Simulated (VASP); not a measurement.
# BaSrAl4 (F-43m) in VASP: a series of runs

The runs below take BaSrAl4 through relaxation of cell and atoms, with PBE.

All numbers are computed with VASP 6.6.1; they aren't measurements. Logs are shortened: lines on timing, memory, paths and dates and some standing lists are left out, and cuts for length are marked.

## (1) The cell of the first run

The structure is cubic, space group F-43m (No. 216). Conventional cell: a = 8.229 Å, b = 8.229 Å, c = 8.229 Å, α = 90.00°, β = 90.00°, γ = 90.00°. Ba (site symmetry -43m) has 12 Al at 3.41 Å and 4 Sr at 3.56 Å within 4.5 Å. Within 4.5 Å of Sr (site symmetry -43m) lie 12 Al at 3.41 Å and 4 Ba at 3.56 Å. Within 3.8 Å of Al (site symmetry 3m) lie 6 Al at 2.91 Å and 3 Sr at 3.41 Å and 3 Ba at 3.41 Å.

The cell was generated, and may not be a known phase.

## (2) Relaxation of cell and atoms, PBE

Contents of INCAR:

```
SYSTEM = BaSrAl4
ALGO = Fast ; EDIFF = 1E-7
EDIFFG = -0.01 ; ENCUT = 600
GGA = PE ; IBRION = 2
ISIF = 3 ; ISMEAR = 0
LASPH = .True. ; LCHARG = .False.
LREAL = .False. ; LWAVE = .False.
NELM = 60 ; NSW = 100
PREC = Accurate ; SIGMA = 0.1
```

Contents of KPOINTS:

```
k-points
0
Gamma
  8 8 8
  0 0 0
```

Contents of POSCAR:

```
BaSrAl4
1.0
    0.0000000000      4.1143332000      4.1143332000
    4.1143332000      0.0000000000      4.1143332000
    4.1143332000      4.1143332000      0.0000000000
Ba Sr Al
1 1 4
Direct
    0.0000000000      0.0000000000      0.0000000000
    0.7500000000      0.7500000000      0.7500000000
    0.8747170300      0.3750943200      0.3750943200
    0.3750943200      0.3750943200      0.3750943200
    0.3750943200      0.8747170300      0.3750943200
    0.3750943200      0.3750943200      0.8747170300
```

Potentials or basis: VASP PAW PBE potentials, release 64 (Ba_sv, Sr_sv, Al).

The run is started by

```sh
$ cat potpaw_PBE.64/Ba_sv/POTCAR potpaw_PBE.64/Sr_sv/POTCAR potpaw_PBE.64/Al/POTCAR > POTCAR
$ mpirun -np 1 vasp_std > vasp.out
```

OUTCAR:

```text
SYSTEM = BaSrAl4
   EDIFF = 1E-7
   EDIFFG = -0.01
   ENCUT = 600
   GGA = PE
   IBRION = 2
   ISIF = 3
   ISMEAR = 0
   LASPH = .True.
   LREAL = .False.
   NELM = 60
   NSW = 100
   PREC = Accurate

 ion  position               nearest neighbor table
   1  0.000  0.000  0.000-   3 3.41   5 3.41   6 3.41   4 3.41   4 3.41   4 3.41   3 3.41   3 3.41
                             6 3.41   5 3.41   5 3.41   6 3.41   2 3.56   2 3.56   2 3.56   2 3.56
   2  0.750  0.750  0.750-   5 3.41   6 3.41   3 3.41   6 3.41   3 3.41   5 3.41   4 3.41   4 3.41
                             4 3.41   3 3.41   5 3.41   6 3.41   1 3.56   1 3.56   1 3.56   1 3.56
   3  0.875  0.375  0.375-   4 2.91   5 2.91   6 2.91   4 2.91   6 2.91   5 2.91   2 3.41   2 3.41
                             2 3.41   1 3.41   1 3.41   1 3.41
   4  0.375  0.375  0.375-   3 2.91   5 2.91   6 2.91   6 2.91   5 2.91   3 2.91   2 3.41   2 3.41
                             2 3.41   1 3.41   1 3.41   1 3.41
   5  0.375  0.875  0.375-   3 2.91   4 2.91   6 2.91   6 2.91   4 2.91   3 2.91   2 3.41   2 3.41
                             2 3.41   1 3.41   1 3.41   1 3.41
   6  0.375  0.375  0.875-   3 2.91   4 2.91   5 2.91   4 2.91   5 2.91   3 2.91   2 3.41   2 3.41
                             2 3.41   1 3.41   1 3.41   1 3.41

  LATTYP: Found a face centered cubic cell.
 ALAT       =     8.2286664000

  Lattice vectors:

 A1 = (   0.0000000000,   4.1143332000,   4.1143332000)
 A2 = (   4.1143332000,   0.0000000000,   4.1143332000)
 A3 = (   4.1143332000,   4.1143332000,   0.0000000000)

Analysis of symmetry for initial positions (statically):
=====================================================================
 Subroutine PRICEL returns:
 Original cell was already a primitive cell.

 Routine SETGRP: Setting up the symmetry group for a
 face centered cubic supercell.

 Subroutine GETGRP returns: Found 24 space group operations
 (whereof 24 operations were pure point group operations)
 out of a pool of 48 trial point group operations.

The static configuration has the point symmetry T_d .

Analysis of symmetry for dynamics (positions and initial velocities):
=====================================================================
 Subroutine PRICEL returns:
 Original cell was already a primitive cell.

 Routine SETGRP: Setting up the symmetry group for a
 face centered cubic supercell.

 Subroutine GETGRP returns: Found 24 space group operations
 (whereof 24 operations were pure point group operations)
 out of a pool of 48 trial point group operations.

The dynamic configuration has the point symmetry T_d .

 Subroutine INISYM returns: Found 24 space group operations
 (whereof 24 operations are pure point group operations),
 and found     1 'primitive' translations

----------------------------------------------------------------------------------------

                                     Primitive cell

  volume of cell :     139.2927

  direct lattice vectors                    reciprocal lattice vectors
     0.000000000  4.114333200  4.114333200    -0.121526375  0.121526375  0.121526375
     4.114333200  0.000000000  4.114333200     0.121526375 -0.121526375  0.121526375
     4.114333200  4.114333200  0.000000000     0.121526375  0.121526375 -0.121526375

  length of vectors
     5.818545812  5.818545812  5.818545812     0.210489856  0.210489856  0.210489856

  position of ions in fractional coordinates (direct lattice)
     0.000000000  0.000000000  0.000000000
     0.750000000  0.750000000  0.750000000
     0.874717030  0.375094320  0.375094320
     0.375094320  0.375094320  0.375094320
     0.375094320  0.874717030  0.375094320
     0.375094320  0.375094320  0.874717030

  ion indices of the primitive-cell ions
   primitive index   ion index
                 1           1
                 2           2
                 3           3
                 4           4
                 5           5
                 6           6

----------------------------------------------------------------------------------------

 KPOINTS: k-points

Automatic generation of k-mesh.
 Grid dimensions read from file:
 generate k-points for:    8    8    8

 Generating k-lattice:

  Cartesian coordinates                     Fractional coordinates (reciprocal lattice)
    -0.015190797  0.015190797  0.015190797     0.125000000  0.000000000  0.000000000
     0.015190797 -0.015190797  0.015190797     0.000000000  0.125000000  0.000000000
     0.015190797  0.015190797 -0.015190797     0.000000000  0.000000000  0.125000000

  Length of vectors
     0.026311232  0.026311232  0.026311232

  Shift w.r.t. Gamma in fractional coordinates (k-lattice)
     0.000000000  0.000000000  0.000000000

 Subroutine IBZKPT returns following result:
 ===========================================

 Found     29 irreducible k-points:

 Following reciprocal coordinates:
            Coordinates               Weight
  0.000000  0.000000  0.000000      1.000000
  0.125000  0.000000  0.000000      8.000000
  0.250000  0.000000  0.000000      8.000000
  0.375000  0.000000  0.000000      8.000000
  0.500000  0.000000  0.000000      4.000000
  0.125000  0.125000  0.000000      6.000000
[... 16 lines left out ...]
  0.500000  0.250000  0.125000     48.000000
 -0.375000  0.250000  0.125000     24.000000
 [... further k-points ...]
   k-points           NKPTS =     29   k-points in BZ     NKDIM =     29   number of bands    NBANDS=     20
   number of dos      NEDOS =    301   number of ions     NIONS =      6
   total plane-waves  NPLWV = 110592
   dimension x,y,z NGX =    48 NGY =   48 NGZ =   48
   dimension x,y,z NGXF=    96 NGYF=   96 NGZF=   96
   ions per type =               1   1   4
   NGX,Y,Z   is equivalent  to a cutoff of  13.71, 13.71, 13.71 a.u.
   NGXF,Y,Z  is equivalent  to a cutoff of  27.43, 27.43, 27.43 a.u.
 SYSTEM =  BaSrAl4
   PREC   = accura    normal or accurate (medium, high low for compatibility)
   ISTART =      0    job   : 0-new  1-cont  2-samecut
   ICHARG =      2    charge: 1-file 2-atom 10-const
   ISPIN  =      1    spin polarized calculation?
   LNONCOLLINEAR =      F non collinear calculations
   LSORBIT =      F    spin-orbit coupling
   LASPH  =      T    aspherical Exc in radial PAW
   ENCUT  =  600.0 eV  44.10 Ry    6.64 a.u.  11.62 11.62 11.62*2*pi/ulx,y,z
   NELM   =     60;   NELMIN=  2; NELMDL= -5     # of ELM steps
   EDIFF  = 0.1E-06   stopping-criterion for ELM
   LREAL  =      F    real-space projection
   EDIFFG = -.1E-01   stopping-criterion for IOM
   NSW    =    100    number of steps for IOM
   IBRION =      2    ionic relax: 0-MD 1-quasi-New 2-CG
   NFREE  =      1    steps in history (QN), initial steepest desc. (CG)
   ISIF   =      3    stress and relaxation
   ISYM   =      2    0-nonsym 1-usesym 2-fastsym
   POTIM  = 0.5000    time-step for ionic-motion
   TEBEG  =    0.0;   TEEND  =   0.0 temperature during run
   PSTRESS=    0.0 pullay stress
   NELECT =      32.0000    total number of electrons
   NUPDOWN=      -1.0000    fix difference up-down
   EMIN   =  10.00;   EMAX   =-10.00  energy-range for DOS
   EFERMI =   0.00;   METHOD = LEGACY
   ISMEAR =     0;   SIGMA  =   0.10  broadening in eV -4-tet -1-fermi 0-gaus
   EFERMI_NEDOS =   21; number of points for ismear=-14 and -15
   IALGO  =     68    algorithm
   IMIX   =      4    mixing-type and parameters
     AMIX     =   0.40;   BMIX     =  1.00
     AMIX_MAG =   1.60;   BMIX_MAG =  1.00
  volume/ion in A,a.u.               =      23.22       156.67
  Fermi-wavevector in a.u.,A,eV,Ry     =   1.002648  1.894731 13.677991  1.005304
  Thomas-Fermi vector in A             =   2.135149
   LORBIT       =      0    0 simple, 1 ext, 2 COOP (PROOUT), +10 PAW based schemes
   GGA     = PE    functional components
   LHFCALC =     F    Hartree Fock is set to
   AEXX    =    0.0000 exact exchange contribution
   IVDW    =     0    specifies the selected vdW correction
   LEPSILON=     F    determine dielectric tensor
   LRPA    =     F    only Hartree local field effects (RPA)
 conjugate gradient relaxation of ions
 non-spin polarized calculation
 RMM-DIIS sequential band-by-band and
 Gauss-broadening in eV      SIGMA  =   0.10
  energy-cutoff  :      600.00
  volume of cell :      139.29
 maximum number of plane-waves:      4720
 NGX is ok and might be reduce to    48

--------------------------------------- Ionic step        1  -------------------------------------------

 number of electron      32.0000000 magnetization

 Free energy of the ion-electron system (eV)
  ---------------------------------------------------
  ext. energy  EPLUGINS =         0.00000000
  ---------------------------------------------------
  free energy    TOTEN  =       -19.71382857 eV

  energy without entropy =      -19.69945612  energy(sigma->0) =      -19.70664234

------------------------ aborting loop because EDIFF is reached ----------------------------------------

  FORCE on cell =-STRESS in cart. coord.  units (eV):
  Direction    XX          YY          ZZ          XY          YZ          ZX
  --------------------------------------------------------------------------------------
  -------------------------------------------------------------------------------------
  Total        3.0879366      3.0879366      3.0879366      0.0000000      0.0000000      0.0000000
  in kB       35.5181696     35.5181696     35.5181696      0.0000000      0.0000000      0.0000000
  external PRESSURE =      35.5181696 kB  Pullay stress =       0.0000000 kB
[... 65 lines left out ...]
  energy  without entropy=      -19.8040212678  energy(sigma->0) =      -19.81087913

--------------------------------------- Ionic step        3  -------------------------------------------

 number of electron      32.0000000 magnetization

 Free energy of the ion-electron system (eV)
  ---------------------------------------------------
  ext. energy  EPLUGINS =         0.00000000
  ---------------------------------------------------
  free energy    TOTEN  =       -19.81811951 eV

  energy without entropy =      -19.80441913  energy(sigma->0) =      -19.81126932

 E-fermi :   4.7215     XC(G=0):  -9.3823

 val. band max:        4.6896919336   @ k =   0.3750   0.2500   0.1250
 cond. band min:       4.7401154492   @ k =  -0.3750   0.5000   0.1250
 fundamental gap:      0.0504235156
 Fermi energy:         4.7214956506

 k-point     1 :       0.0000    0.0000    0.0000
  band No.  band energies     occupation
      1     -30.6815      2.00000
      2     -22.8500      2.00000
      3     -12.7802      2.00000
      4     -12.7802      2.00000
      5     -12.7802      2.00000
      6      -8.2541      2.00000
[... 12 lines left out ...]
     19       6.3158      0.00000
[... 513 lines left out ...]
      4     -12.7875      2.00000
      5     -12.7771      2.00000
      6      -8.3161      2.00000
[... 12 lines left out ...]
     19       6.4157      0.00000
     20       6.6541      0.00000

 [... further k-points ...]

------------------------ aborting loop because EDIFF is reached ----------------------------------------

  FORCE on cell =-STRESS in cart. coord.  units (eV):
  Direction    XX          YY          ZZ          XY          YZ          ZX
  --------------------------------------------------------------------------------------
  -------------------------------------------------------------------------------------
  Total        0.0044284      0.0044284      0.0044284      0.0000000     -0.0000000      0.0000000
  in kB        0.0475315      0.0475315      0.0475315      0.0000000     -0.0000000      0.0000000
  external PRESSURE =       0.0475315 kB  Pullay stress =       0.0000000 kB
[... 21 lines left out ...]
  FREE ENERGIE OF THE ION-ELECTRON SYSTEM (eV)
  ---------------------------------------------------
  free  energy   TOTEN  =       -19.8181195113 eV

  energy  without entropy=      -19.8044191251  energy(sigma->0) =      -19.81126932

 reached required accuracy - stopping structural energy minimisation
```

Wall time 15 min (1 thread of Intel Xeon Platinum 8259CL at 2.50GHz (Skylake/Cascade Lake), shared host); peak memory 0.42 GiB.

What came out:

| Item | Value |
| --- | --- |
| Free energy | -19.8181 eV |
| Relaxed volume | 24.88 Å³/atom |
| Relaxed cell | a = 5.954 Å, b = 5.954 Å, c = 5.954 Å, α = 60.00°, β = 60.00°, γ = 60.00° |
| Space group after relaxing (to 0.1 Å) | F-43m (No. 216) |
| Energy gained by relaxing | 17.4 meV/atom |
| Ionic steps | 3 |
| Pressure after relaxing | 0.0 GPa |
| Largest force after relaxing | 0.004 eV/Å |
| Band gap on the k mesh | zero (bands 16 and 17 overlap by 2.14 eV) |

Forces on the atoms (eV/Å):
```
Ba   0.000  0.000  0.000
Sr   0.000  0.000  0.000
Al  -0.002  0.002  0.002
Al  -0.002 -0.002 -0.002
Al   0.002 -0.002  0.002
Al   0.002  0.002 -0.002
```

Step by step:
| step | energy change (eV) | largest force (eV/Å) | pressure (GPa) | volume (Å³) |
| --- | --- | --- | --- | --- |
| 1 | 0.0000 | 0.0077 | 3.55 | 139.29 |
| 2 | -0.1039 | 0.0033 | -0.19 | 149.93 |
| 3 | -0.1043 | 0.0036 | 0.00 | 149.27 |

Final structure:
```yaml
crystal:
  lattice:
    - [0.00000, 4.21033, 4.21033]
    - [4.21033, 0.00000, 4.21033]
    - [4.21033, 4.21033, 0.00000]
  atoms:
    - { symbol: Ba, position: [0.00000, 0.00000, 0.00000] }
    - { symbol: Sr, position: [0.75000, 0.75000, 0.75000] }
    - { symbol: Al, position: [0.87479, 0.37507, 0.37507] }
    - { symbol: Al, position: [0.37507, 0.37507, 0.37507] }
    - { symbol: Al, position: [0.37507, 0.87479, 0.37507] }
    - { symbol: Al, position: [0.37507, 0.37507, 0.87479] }
```

Caveat: spin-orbit coupling is left out, which moves the levels of the heavy elements.

## (3) Relaxation of cell and atoms, PBE

This run uses another cell than the first one, of 24.74 Å³/atom.

Contents of INCAR:

```
SYSTEM = BaSrAl4
  ALGO = Fast
  EDIFF = 1E-6
  EDIFFG = -0.01
  ENCUT = 600
  GGA = PE
  IBRION = 2
  ISIF = 3
  ISMEAR = 0
  LASPH = .True.
  LCHARG = .False.
  LREAL = .False.
  LWAVE = .False.
  NELM = 60
  NSW = 100
  PREC = Accurate
  SIGMA = 0.1
```

KPOINTS is that of step 2.

Contents of POSCAR:

```
BaSrAl4
1.0
    0.0000000000      4.2025684700      4.2025684700
    4.2025684700      0.0000000000      4.2025684700
    4.2025684700      4.2025684700      0.0000000000
Ba Sr Al
1 1 4
Direct
    0.0000000000      0.0000000000      0.0000000000
    0.7500000000      0.7500000000      0.7500000000
    0.8750711865      0.3749762712      0.3749762712
    0.3749762712      0.3749762712      0.3749762712
    0.3749762712      0.8750711865      0.3749762712
    0.3749762712      0.3749762712      0.8750711865
```

Potentials or basis: VASP PAW PBE potentials, release 64 (Ba_sv, Sr_sv, Al).

The run is started by

```sh
$ cat potpaw_PBE.64/Ba_sv/POTCAR potpaw_PBE.64/Sr_sv/POTCAR potpaw_PBE.64/Al/POTCAR > POTCAR
$ mpirun -np 1 vasp_std > vasp.out
```

Run time: 5.8 min. Hardware: 1 thread of Intel Xeon Platinum 8259CL at 2.50GHz (Skylake/Cascade Lake), shared host; peak memory 0.41 GiB.

The run converged. Its results:

```
Free energy                           : -19.8184 eV
Relaxed volume                        : 24.88 Å³/atom
Relaxed cell                          : a = 5.954 Å, b = 5.954 Å, c = 5.954 Å, α = 60.00°, β = 60.00°, γ = 60.00°
Space group after relaxing (to 0.1 Å) : F-43m (No. 216)
Energy gained by relaxing             : 0.1 meV/atom
Ionic steps                           : 2
Pressure after relaxing               : 0.0 GPa
Largest force after relaxing          : 0.004 eV/Å
Band gap on the k mesh                : zero (bands 16 and 17 overlap by 2.13 eV)
```

Forces on the atoms (eV/Å):
```
Ba   0.000  0.000  0.000
Sr   0.000  0.000  0.000
Al   0.002 -0.002 -0.002
Al   0.002  0.002  0.002
Al  -0.002  0.002 -0.002
Al  -0.002 -0.002  0.002
```

Step by step:
```csv
step,energy change (eV),largest force (eV/Å),pressure (GPa),volume (Å³)
1,0.0000,0.0055,0.25,148.45
2,-0.0007,0.0037,0.01,149.28
```

Final structure:
```yaml
crystal:
  lattice:
    - [0.00000, 4.21043, 4.21043]
    - [4.21043, 0.00000, 4.21043]
    - [4.21043, 4.21043, 0.00000]
  atoms:
    - { symbol: Ba, position: [0.00000, 0.00000, 0.00000] }
    - { symbol: Sr, position: [0.75000, 0.75000, 0.75000] }
    - { symbol: Al, position: [0.87502, 0.37499, 0.37499] }
    - { symbol: Al, position: [0.37499, 0.37499, 0.37499] }
    - { symbol: Al, position: [0.37499, 0.87502, 0.37499] }
    - { symbol: Al, position: [0.37499, 0.37499, 0.87502] }
```

Levels at points of the mesh, in eV from the Fermi level:
```csv
k point,band 14,band 15,band 16,band 17,band 18,band 19
"(0.00, 0.00, 0.00)",-1.62,-1.62,-1.62,-1.48,-1.48,1.59
"(0.50, 0.00, 0.00)",-1.05,-1.05,0.66,0.66,0.89,2.10
"(0.50, 0.50, 0.00)",-2.05,0.35,0.58,1.24,1.24,1.24
```

Caveat: spin-orbit coupling is left out, which moves the levels of the heavy elements.

The gap in the log of VASP goes by the Fermi energy; the results here count the filled bands.